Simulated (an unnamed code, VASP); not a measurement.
**B3C: VASP beside the unnamed code**

INCAR

```
SYSTEM = B3C
PREC = Accurate
ENCUT = 600
EDIFF = 1E-6
ISMEAR = 0
SIGMA = 0.2
LREAL = .False.
LASPH = .True.
NELM = 60
ALGO = Normal
ISIF = 3
LWAVE = .False.
LCHARG = .False.
GGA = PE
IBRION = 2
NSW = 80
EDIFFG = -0.025
```

The input KPOINTS:

```
regular mesh
0
Gamma
  8 8 4
  0 0 0
```

File POSCAR:

```
B3C
1.0
   -2.8539437316     -0.0200376197      0.0188746812
    0.0188746812      0.0367902081     -2.9109199618
   -0.0400752395     -5.9627337429      0.0735804162
B C
6 2
Direct
    0.9126297409      0.4799541141      0.7324922344
    0.9995698981      0.4613175751      0.2662008214
    0.5030876964      0.5430417079      1.0349749047
    0.4570694603      0.4414250587      0.5158616448
    0.4788718183      0.0035828784      0.7248441294
    0.5495247664      0.0752647888      0.2566042744
    1.0573547440      0.1009311530      0.4816428916
    0.0418918755     -0.1055172760     -0.0126209008
```

Input for the unnamed code:

```yaml
crystal:
  lattice:
    - [-2.8539437316, -0.0200376197, 0.0188746812]
    - [0.0188746812, 0.0367902081, -2.9109199618]
    - [-0.0400752395, -5.9627337429, 0.0735804162]
  atoms:
    - { symbol: B, position: [0.9126297409, 0.4799541141, 0.7324922344] }
    - { symbol: B, position: [0.9995698981, 0.4613175751, 0.2662008214] }
    - { symbol: B, position: [0.5030876964, 0.5430417079, 1.0349749047] }
    - { symbol: B, position: [0.4570694603, 0.4414250587, 0.5158616448] }
    - { symbol: B, position: [0.4788718183, 0.0035828784, 0.7248441294] }
    - { symbol: B, position: [0.5495247664, 0.0752647888, 0.2566042744] }
    - { symbol: C, position: [1.057354744, 0.100931153, 0.4816428916] }
    - { symbol: C, position: [0.0418918755, -0.105517276, -0.0126209008] }
basis:
  ecutwfc: 420
kpoints:
  mp_grid: { grid: [8, 8, 4] }
hamiltonian:
  xc: pbe
scf:
  occupations: { method: gaussian, width: 0.2 }
  lower_state_search: "off"
output:
  forces: true
  stress: true
  eigenvalues: true
relax:
  adjacent_minimum: "off"
  f_tol: 0.025
  max_steps: 60
  cell: { stress_tol: 0.25 }
```

Change from the starting cell: cell x2, atoms moved at random (sigma 0.15 Å) and cell strained at random (1.5 %), then relaxed without symmetry.

Alike in both runs: task relaxation of cell and atoms; functional PBE; k mesh 8 × 8 × 4; occupations gaussian, width 0.2 eV; no spin polarisation.

|  | VASP | unnamed code |
| --- | --- | --- |
| version | VASP 6.6.1 | unnamed code |
| potentials or method | VASP PAW PBE potentials, release 64 (B, C) | scalar-relativistic, plane waves, PAW |
| plane-wave cutoff (eV) | 600 | 420 |
| valence electrons in the cell | 26 | 26 |

```tsv
	VASP	unnamed code	unnamed code less VASP
gap on the k mesh at the Fermi level, each at its own relaxed structure (eV)	none	none	-
relaxed volume (Å³/atom)	8.11	7.14	-0.973
relaxed length of the cell vector where the two differ most in proportion (Å)	3.331	2.871	-0.4598
```

A gap of «none» marks a metal or a gap that the smearing closes. One of these differences is far larger than is usual between the two programs; its cause wasn't traced.

Noted on VASP's run: the volume moved by over 15 %.

Run times:

- unnamed code: 6.4 min of wall time on 1 thread of an Arm Neoverse V2, started by `dft run input.yaml --threads 1 --pin off --max-ram 2560MiB --backend cpu --events-out ev --progress --plain --runs-dir out`.

Each time is that of a single run on a shared host, so it is rough. The unnamed code's time covers its whole relaxation, of 28 steps. The unnamed code was a development build. These times show the scale of the cost.
